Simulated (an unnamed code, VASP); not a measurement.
## S in VASP and in the unnamed code

The input POSCAR:

```
S
1.0
    6.0785258307      0.0000000000      0.0000000000
    0.0000000000      6.0785258307      0.0000000000
    0.0000000000      0.0000000000      6.0785258307
S
8
Direct
    0.5000000000      0.5000000000      0.5000000000
    0.0000000000      0.0000000000      0.0000000000
    0.2500000000      0.0000000000      0.5000000000
    0.5000000000      0.2500000000      0.0000000000
    0.5000000000      0.7500000000      0.0000000000
    0.7500000000      0.0000000000      0.5000000000
    0.0000000000      0.5000000000      0.7500000000
    0.0000000000      0.5000000000      0.2500000000
```

File INCAR.step1:

```
SYSTEM = S
  PREC = Accurate
  ENCUT = 520
  ISMEAR = 0
  SIGMA = 0.1
  LREAL = .FALSE.
  LASPH = .TRUE.
  NELM = 100
  NBANDS = 34
  GGA = PE
  ALGO = Normal
  EDIFF = 1E-4
  LWAVE = .TRUE.
  LCHARG = .FALSE.
```

INCAR.step2

```
SYSTEM = S
  PREC = Accurate
  ENCUT = 520
  EDIFF = 1E-6
  ISMEAR = 0
  SIGMA = 0.1
  LREAL = .FALSE.
  LASPH = .TRUE.
  NELM = 100
  ALGO = Normal
  ISIF = 2
  LWAVE = .FALSE.
  LCHARG = .FALSE.
  METAGGA = R2SCAN
  LMIXTAU = .TRUE.
  NBANDS = 34
  ISTART = 1
```

The input KPOINTS:

```
regular mesh
0
G
  4 4 4
  0 0 0
```

Input for the unnamed code:

```yaml
crystal:
  lattice:
    - [6.0785258307, 0.0, 0.0]
    - [0.0, 6.0785258307, 0.0]
    - [0.0, 0.0, 6.0785258307]
  atoms:
    - { symbol: S, position: [0.5, 0.5, 0.5] }
    - { symbol: S, position: [0.0, 0.0, 0.0] }
    - { symbol: S, position: [0.25, 0.0, 0.5] }
    - { symbol: S, position: [0.5, 0.25, 0.0] }
    - { symbol: S, position: [0.5, 0.75, 0.0] }
    - { symbol: S, position: [0.75, 0.0, 0.5] }
    - { symbol: S, position: [0.0, 0.5, 0.75] }
    - { symbol: S, position: [0.0, 0.5, 0.25] }
basis:
  ecutwfc: 500
kpoints:
  mp_grid: { grid: [4, 4, 4] }
hamiltonian:
  xc: r2scan
scf:
  occupations: { method: gaussian, width: 0.1 }
  lower_state_search: "off"
output:
  forces: true
  stress: true
  eigenvalues: true
```

Alike in both runs: task single point; functional r2SCAN; k mesh 4 × 4 × 4; occupations gaussian, width 0.1 eV; no spin polarisation.

```csv
,VASP,unnamed code
version,VASP 6.6.1,unnamed code
potentials or method,"VASP PAW PBE potentials, release 64 (S)","scalar-relativistic, plane waves, PAW"
plane-wave cutoff (eV),520,500
valence electrons in the cell,48,48
```

VASP gave:

```
gap on the k mesh at the Fermi level (eV) : none
pressure (GPa)                            : -12.7
```

Problem. What did the unnamed code give for the same quantities?

Solution. gap on the k mesh at the Fermi level (eV): none; pressure (GPa): -12.6.

VASP's potentials were made for PBE, not for r2SCAN. A gap of «none» marks a metal or a gap that the smearing closes.
